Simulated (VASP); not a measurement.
Here is a VASP 6.6.1 calculation.

Contents of INCAR:

```
SYSTEM = Pd2PtS3
PREC = Accurate
ENCUT = 520
EDIFF = 1E-6
ISMEAR = 0
SIGMA = 0.1
LREAL = .False.
LASPH = .True.
NELM = 100
ALGO = Normal
ISIF = 2
LWAVE = .False.
LCHARG = .False.
GGA = PE
NBANDS = 33
```

Contents of KPOINTS:

```
Automatic mesh
0
Gamma
  6 6 2
  0 0 0
```

Contents of POSCAR:

```
Pd2PtS3
1.0
    4.5214365700      0.0000000000      0.0000000000
   -2.2607182800      3.9156789300      0.0000000000
    0.0000000000      0.0000000000      8.0227594500
Pd Pt S
2 1 3
Direct
    0.3333333300      0.6666666700      0.5000000000
    0.6666666700      0.3333333300      0.5000000000
    0.0000000000      0.0000000000      0.5000000000
    0.3333333300      0.6666666700      0.0000000000
    0.6666666700      0.3333333300      0.0000000000
    0.0000000000      0.0000000000      0.0000000000
```

Potentials or basis: VASP PAW PBE potentials, release 64 (Pd, Pt, S).

Launch:

```bash
$ cat potpaw_PBE.64/Pd/POTCAR potpaw_PBE.64/Pt/POTCAR potpaw_PBE.64/S/POTCAR > POTCAR
$ mpirun -np 1 vasp_std > vasp.out
```

Task: Predict the band gap on the k mesh.

Result: Zero (bands 24 and 25 overlap by 0.82 eV).

Task: What does it give for the pressure?

Result: -1.9 GPa.

Stress tensor (GPa, compression positive):
```
-2.17  0.00  0.00
 0.00 -2.17  0.00
 0.00  0.00 -1.42
```

Caveat: the k points lie up to 0.39 Å⁻¹ apart, too coarse for converged energies and pressures of a metal; spin-orbit coupling is left out, which moves the levels of the heavy elements.

The PBE single point behind this (6 atoms in its input) needed 70 s on one MPI rank of AMD EPYC 7R13 (Zen 3). The host was shared, so the time is rough.
